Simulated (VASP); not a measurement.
The system is K.

```
CELL_PARAMETERS angstrom
4.65494 0.00000 0.00000
-2.32747 4.03130 0.00000
0.00000 0.00000 7.60152
ATOMIC_POSITIONS crystal
K 0.33333 0.66667 0.25000
K 0.66667 0.33333 0.75000
```

This isn't the form of K at room conditions, which is bcc.

| Quantity | Value |
| --- | --- |
| Program | VASP 6.6.1 |
| Task | relaxation of cell and atoms |
| Functional | BLYP |
| Potentials or basis | VASP PAW PBE potentials, release 64 (K_sv) |
| Cutoff | 500 eV |
| k mesh | 8 × 8 × 4 |
| Occupations | fermi-dirac, width 0.1 eV |
| Spin | no spin polarisation |

At the start: pressure 0.2 GPa; volume 71.32 Å³/atom.

**Question.** Where does the relaxation end?

**Answer.** Over 5 steps the energy falls by 3.4 meV/atom and the volume is 76.18 Å³/atom (+6.8 %); space group P6_3/mmc (No. 194, to 0.1 Å) before and after.

Step by step:
| step | energy change (eV) | largest force (eV/Å) | pressure (GPa) | volume (Å³) |
| --- | --- | --- | --- | --- |
| 1 | 0.0000 | 0.0000 | 0.23 | 142.65 |
| 2 | -0.0027 | 0.0000 | 0.17 | 144.77 |
| 3 | -0.0056 | 0.0000 | 0.09 | 148.14 |
| 4 | -0.0064 | 0.0000 | -0.05 | 155.04 |
| 5 | -0.0068 | 0.0000 | 0.00 | 152.36 |

Final structure:
```yaml
crystal:
  lattice:
    - [4.76292, 0.00000, 0.00000]
    - [-2.38146, 4.12481, 0.00000]
    - [0.00000, 0.00000, 7.75514]
  atoms:
    - { symbol: K, position: [0.33333, 0.66667, 0.25000] }
    - { symbol: K, position: [0.66667, 0.33333, 0.75000] }
```

Caveat: the PAW data sets were made with another functional, which shifts forces and pressure a little.

The BLYP cell relaxation behind this (2 atoms in its input) needed 5 min of wall time on one MPI rank of Intel Xeon 8481C. The command was `mpirun -np 1 vasp_std > vasp.out`. The host was shared, so the time is rough.
